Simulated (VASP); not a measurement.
# H4CS in VASP: further runs, part 2 of 2

VASP 6.6.1.

## 4. Relaxation of the atoms, PBE+D3(BJ)

This run uses another cell than the first one, of 21.88 Å³/atom.

INCAR

```
ALGO = Normal
EDIFF = 1E-6
EDIFFG = -0.3
ENCUT = 520
GGA = PE
IBRION = 2
ISIF = 2
ISMEAR = -1
IVDW = 12
LASPH = True
LCHARG = False
LREAL = Auto
LWAVE = False
NELM = 100
NSW = 35
PREC = Accurate
SIGMA = 0.02
```

KPOINTS

```
k-points
0
Gamma
  1 1 1
```

POSCAR

```
H4CS
1.0
    9.2357460000      0.0000000000      0.0000000000
    0.0000000000      9.2357460000      0.0000000000
    0.0000000000      0.0000000000      9.2357460000
C H S
6 24 6
Direct
    0.1659110000      0.9376635000      0.4173590000
    0.0221555000      0.9460907000      0.4298466000
    0.9128358000      0.3607445000      0.1043911000
    0.7766389000      0.3551882000      0.0563065000
    0.3270650000      0.2750570000      0.4208421000
    0.3138425000      0.3723223000      0.3147420000
    0.2198399000      0.9518348000      0.3139830000
    0.2347895000      0.9162928000      0.5100671000
   -0.0467231000      0.9674613000      0.3371385000
   -0.0317734000      0.9319193000      0.5332226000
    0.9466269000      0.4389664000      0.1852320000
    0.9953950000      0.2872692000      0.0646280000
    0.6940797000      0.4286635000      0.0960696000
    0.7428478000      0.2769663000     -0.0245344000
    0.2343394000      0.2163494000      0.4626886000
    0.4310864000      0.2506729000      0.4696348000
    0.2098212000      0.3967065000      0.2659492000
    0.4065681000      0.4310299000      0.2728955000
    0.8007270000      0.9875121000      0.6304529000
    0.7467225000      0.7996223000      0.7097787000
    1.0153089000      0.4118891000      0.7858502000
    0.8308455000      0.5015770000      0.7364435000
    0.3390923000      0.5586799000      0.6238185000
    0.2455701000      0.5714329000      0.8125051000
    0.6024821000      0.4950763000      0.4249668000
    0.6371497000      0.6715292000      0.3146301000
    0.2146166000      0.0580625000      0.7605584000
    0.1880258000      0.2441346000      0.8563800000
    0.6900224000      1.0466639000      0.1920766000
    0.5331401000      0.9890422000      0.0633158000
    0.6880709000      0.9320933000      0.7030556000
    0.8837380000      0.3667914000      0.7447515000
    0.2647039000      0.6585556000      0.6981489000
    0.7179902000      0.5691845000      0.3780664000
    0.1187299000      0.1168004000      0.8521520000
    0.5949148000      0.9374728000      0.1839735000
```

Potentials or basis: VASP PAW PBE potentials, release 64 (C, H, S).

Started as:

```
$ cat potpaw_PBE.64/C/POTCAR potpaw_PBE.64/H/POTCAR potpaw_PBE.64/S/POTCAR > POTCAR
$ mpirun -np 1 vasp_gam > vasp.out
```

OUTCAR:

```text
EDIFF = 1E-6
   EDIFFG = -0.3
   ENCUT = 520
   GGA = PE
   IBRION = 2
   ISIF = 2
   ISMEAR = -1
   IVDW = 12
   LASPH = True
   LREAL = Auto
   NELM = 100
   NSW = 35
   PREC = Accurate
 IVDW          = 12

 ion  position               nearest neighbor table
   1  0.166  0.938  0.417-   8 1.08   7 1.08   2 1.33
   2  0.022  0.946  0.430-  10 1.08   9 1.08   1 1.33
   3  0.913  0.361  0.104-  12 1.08  11 1.08   4 1.33
   4  0.777  0.355  0.056-  13 1.08  14 1.08   3 1.33
   5  0.327  0.275  0.421-  15 1.08  16 1.08   6 1.33
   6  0.314  0.372  0.315-  18 1.08  17 1.08   5 1.33
   7  0.220  0.952  0.314-   1 1.08
   8  0.235  0.916  0.510-   1 1.08
   9  0.953  0.967  0.337-   2 1.08
  10  0.968  0.932  0.533-   2 1.08
  11  0.947  0.439  0.185-   3 1.08
  12  0.995  0.287  0.065-   3 1.08
[... 16 lines left out ...]
  29  0.690  0.047  0.192-  36 1.34
  30  0.533  0.989  0.063-  36 1.34
  31  0.688  0.932  0.703-  20 1.34  19 1.34
  32  0.884  0.367  0.745-  22 1.34  21 1.34
[... 603 lines left out ...]
--------------------------------------- Ionic step       20  -------------------------------------------

 number of electron      83.9999998 magnetization

 Free energy of the ion-electron system (eV)
  ---------------------------------------------------
  ext. energy  EPLUGINS =         0.00000000
  ---------------------------------------------------
  free energy    TOTEN  =      -163.32885159 eV

  energy without entropy =     -163.32885159  energy(sigma->0) =     -163.32885159

 E-fermi :  -2.8915     XC(G=0):  -5.1099

 val. band max:       -3.3968581914   @ k =   0.0000   0.0000   0.0000
 cond. band min:       0.4691966450   @ k =   0.0000   0.0000   0.0000
 fundamental gap:      3.8660548364
 Fermi energy:        -2.8914917016

 k-point     1 :       0.0000    0.0000    0.0000
  band No.  band energies     occupation
      1     -16.4459      2.00000
      2     -16.3210      2.00000
      3     -16.3075      2.00000
      4     -16.1985      2.00000
      5     -16.0879      2.00000
      6     -16.0069      2.00000
[... 46 lines left out ...]
     53       2.1078      0.00000
     54       2.3796      0.00000
 [bands above 54 left out]

------------------------ aborting loop because EDIFF is reached ----------------------------------------

 Edisp (eV)   -1.28570

 E8    (eV) :    -0.3329
[... 59 lines left out ...]
  FREE ENERGIE OF THE ION-ELECTRON SYSTEM (eV)
  ---------------------------------------------------
  free  energy   TOTEN  =      -164.6145529352 eV

  energy  without entropy=     -164.6145529352  energy(sigma->0) =     -164.61455294

 reached required accuracy - stopping structural energy minimisation
```

CONTCAR:

```text
H4CS
   1.00000000000000
     9.2357460000000007    0.0000000000000000    0.0000000000000000
     0.0000000000000000    9.2357460000000007    0.0000000000000000
     0.0000000000000000    0.0000000000000000    9.2357460000000007
  C               H               S
     6    24     6
Direct
     0.1682257658325340    0.9372190636598668    0.4133065662991969
     0.0245813749535638    0.9442422751910181    0.4271767461709922
     0.9108468917974608    0.3590532647975673    0.1131342219570012
     0.7746628527776803    0.3522717396324577    0.0656925018874704
     0.3288550739109672    0.2770271336302957    0.4217240772674251
     0.3150146246141192    0.3737336206381470    0.3151204511606107
[... 28 lines left out ...]
     0.1277537952669718    0.1045177360635265    0.8561283765882418
     0.5865633685339409    0.9453890922938474    0.1900988211547707

  0.00000000E+00  0.00000000E+00  0.00000000E+00
  0.00000000E+00  0.00000000E+00  0.00000000E+00
  0.00000000E+00  0.00000000E+00  0.00000000E+00
  0.00000000E+00  0.00000000E+00  0.00000000E+00
  0.00000000E+00  0.00000000E+00  0.00000000E+00
  0.00000000E+00  0.00000000E+00  0.00000000E+00
[... 28 lines left out ...]
  0.00000000E+00  0.00000000E+00  0.00000000E+00
  0.00000000E+00  0.00000000E+00  0.00000000E+00
```

Wall time 14 min (1 thread of AMD EPYC 7R13 (Zen 3), shared host); peak memory 0.73 GiB.

Results:

```yaml
Free_energy: -164.6146 eV
Energy_gained_by_relaxing: 10.9 meV/atom
Ionic_steps: 20
Pressure_after_relaxing: -0.2 GPa
Largest_force_after_relaxing: 0.250 eV/Å
Band_gap_on_the_k_mesh: 3.87 eV
Dispersion_energy_per_atom: -0.036 eV
```

Forces in eV/Å, atoms in the order of the input:
```
C   -0.083 -0.027  0.010
C    0.095  0.007 -0.044
C    0.073 -0.041  0.107
C   -0.019 -0.153  0.197
C   -0.030  0.120  0.011
C   -0.004 -0.064  0.051
H   -0.055  0.016  0.050
H    0.060 -0.011 -0.058
H    0.013 -0.006 -0.030
H    0.032 -0.032 -0.023
H   -0.061 -0.082 -0.093
H   -0.020  0.084 -0.007
H    0.013  0.040 -0.084
H    0.022  0.058 -0.093
H    0.056  0.018 -0.003
H   -0.011 -0.014 -0.051
H    0.047  0.025  0.028
H   -0.012 -0.024 -0.007
H   -0.030  0.025  0.068
H   -0.041  0.034 -0.063
H    0.043 -0.012  0.076
H   -0.085  0.139  0.004
H   -0.059 -0.010 -0.014
H    0.046  0.002  0.003
H    0.010  0.013  0.001
H   -0.021  0.037  0.000
H    0.038 -0.006 -0.001
H    0.034 -0.059 -0.008
H    0.002  0.009 -0.012
H    0.045 -0.033 -0.014
S   -0.025  0.013  0.034
S   -0.047 -0.150 -0.161
S    0.029  0.018  0.039
S   -0.004  0.047  0.052
S    0.025 -0.040  0.005
S   -0.076  0.060  0.030
```

The path:
| step | energy change (eV) | largest force (eV/Å) | pressure (GPa) |
| --- | --- | --- | --- |
| 1 | 0.0000 | 1.0093 | 0.46 |
| 2 | 0.0493 | 2.3697 | -0.23 |
| 3 | -0.0397 | 0.8703 | 0.17 |
| 4 | -0.0711 | 0.8239 | -0.44 |
| 5 | -0.0750 | 0.8101 | -0.29 |
| 6 | -0.1306 | 0.6664 | -0.31 |
| 7 | -0.1912 | 0.7592 | -0.39 |
| 8 | -0.2305 | 0.4356 | -0.28 |
| 9 | -0.2415 | 0.8300 | -0.18 |
| 10 | -0.2771 | 0.5429 | -0.01 |
| 11 | -0.2828 | 0.7890 | 0.08 |
| 12 | -0.3020 | 0.4578 | 0.10 |
| 13 | -0.3020 | 0.4855 | 0.10 |
| 14 | -0.3239 | 0.3530 | 0.05 |
| 15 | -0.3515 | 0.7556 | -0.11 |
| 16 | -0.3698 | 0.5047 | -0.15 |
| 17 | -0.3749 | 0.4549 | -0.19 |
| 18 | -0.3855 | 0.4116 | -0.21 |
| 19 | -0.3857 | 0.4184 | -0.22 |
| 20 | -0.3932 | 0.2501 | -0.19 |

Final structure:
```xyz
36
Lattice="9.2357 0.0000 0.0000 0.0000 9.2357 0.0000 0.0000 0.0000 9.2357" Properties=species:S:1:pos:R:3 pbc="T T T"
C     1.5537    8.6559    3.8172
C     0.2270    8.7208    3.9453
C     8.4124    3.3161    1.0449
C     7.1546    3.2535    0.6067
C     3.0372    2.5586    3.8949
C     2.9094    3.4517    2.9104
H     2.0671    8.8092    2.8649
H     2.1835    8.4414    4.6831
H     8.8032    8.9336    3.1028
H     8.9849    8.5595    4.9131
H     8.7150    4.0381    1.8112
H     9.1763    2.6198    0.6859
H     6.3888    3.9101    1.0245
H     6.8408    2.5105    9.1078
H     2.1661    2.0384    4.2996
H     4.0080    2.3038    4.3282
H     1.9313    3.6842    2.4829
H     3.7694    3.9732    2.4829
H     7.3295    9.1817    5.8922
H     6.8524    7.3956    6.4981
H     0.0318    3.7787    7.1663
H     7.6035    4.6245    6.7235
H     3.0595    5.1454    5.7365
H     2.3348    5.2709    7.5415
H     5.5619    4.5782    3.9286
H     5.8829    6.2157    2.9303
H     2.0462    0.4913    6.9880
H     1.7758    2.1762    7.9116
H     6.3692    0.4529    1.7556
H     4.9647    9.1115    0.5431
S     6.2960    8.6241    6.5559
S     8.2974    3.5713    6.2636
S     2.4460    6.0928    6.4782
S     6.6279    5.3643    3.6680
S     1.1799    0.9653    7.9070
S     5.4173    8.7314    1.7557
```

Levels at points of the mesh, in eV from the valence-band top:
```
           k point  band 38  band 39  band 40  band 41  band 42  band 43  band 44  band 45  band 46  band 47
(0.00, 0.00, 0.00)    -0.52    -0.47    -0.36    -0.13     0.00     3.87     4.46     4.51     4.61     4.93
```

Caveat: the k points lie up to 0.68 Å⁻¹ apart; the relaxation stopped at a loose force limit of 0.3 eV/Å, so its end isn't a converged minimum.

## 5. Overview

| task | cell | gap on the mesh (eV) | pressure (GPa) | largest force (eV/Å) |
| --- | --- | --- | --- | --- |
| single point | a = 7.541, b = 7.592, c = 7.635 Å, angles 91.1, 90.6, 90.1°, 36 atoms, atomic positions A | 3.19 | 5.4 | 6.10 |
| single point | a = 9.236 Å, 36 atoms, atomic positions B | 4.36 | -0.6 | 0.51 |
| relaxation of the atoms | atoms relaxed from a = 9.236 Å, 36 atoms, atomic positions C | 3.87 | -0.2 | 0.25 |

Alike in all rows: level PBE+D3(BJ); potentials or basis VASP PAW PBE potentials, release 64 (C, H, S); no spin polarisation; k mesh 1 × 1 × 1; cutoff (eV) 520; smearing fermi-dirac 0.02 eV.

Caveats: all runs use coarse meshes; the atoms stand as in a frame of molecular dynamics (at least some runs); the relaxation stopped at a loose force limit of 0.3 eV/Å, so its end isn't a converged minimum (at least some runs).

Absolute energies hang on the potentials; compare differences alone.
